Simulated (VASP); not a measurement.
Input of a VASP 6.6.1 run:

File INCAR:

```
SYSTEM = CdTe
PREC     = Accurate       ! precision mode
ENCUT    = 500            ! plane-wave cutoff, eV
EDIFF    = 1E-6           ! SCF threshold, eV
ISMEAR   = 0              ! smearing method
SIGMA    = 0.02           ! smearing width, eV
LREAL    = .FALSE.        ! projectors in reciprocal space
LASPH    = .TRUE.         ! aspherical terms in the spheres
NELM     = 120            ! most SCF steps
ALGO     = Normal         ! electronic algorithm
ISIF     = 2              ! what is computed and relaxed
LWAVE    = .FALSE.        ! write WAVECAR
LCHARG   = .FALSE.        ! write CHGCAR
GGA      = PE             ! functional
NBANDS   = 16             ! bands
GGA_COMPAT= .FALSE.
```

KPOINTS

```
Automatic mesh
0
G
  10 10 10
  0 0 0
```

POSCAR

```
CdTe
1.0
    0.0000000000      3.3744353370      3.3744353370
    3.3744353370      0.0000000000      3.3744353370
    3.3744353370      3.3744353370      0.0000000000
Cd Te
1 1
Direct
    0.0000000000      0.0000000000      0.0000000000
    0.2500000000      0.2500000000      0.2500000000
```

Potentials or basis: VASP PAW PBE potentials, release 64 (Cd, Te).

The run is started by

```bash
$ cat potpaw_PBE.64/Cd/POTCAR potpaw_PBE.64/Te/POTCAR > POTCAR
$ mpirun -np 1 vasp_std > vasp.out
```

(1) Predict the band gap on the k mesh.

(2) What does it give for the pressure?

Results:

(1) 0.41 eV.

(2) -1.7 GPa.

Caveat: semilocal functionals underestimate gaps, and a narrow one can read as zero; spin-orbit coupling is left out, which moves the levels of the heavy elements.

Run time: the PBE single point behind this (2 atoms in its input) took 36 s (wall time) on one MPI rank of Intel Xeon (Emerald Rapids). The host was shared, so the time is rough.
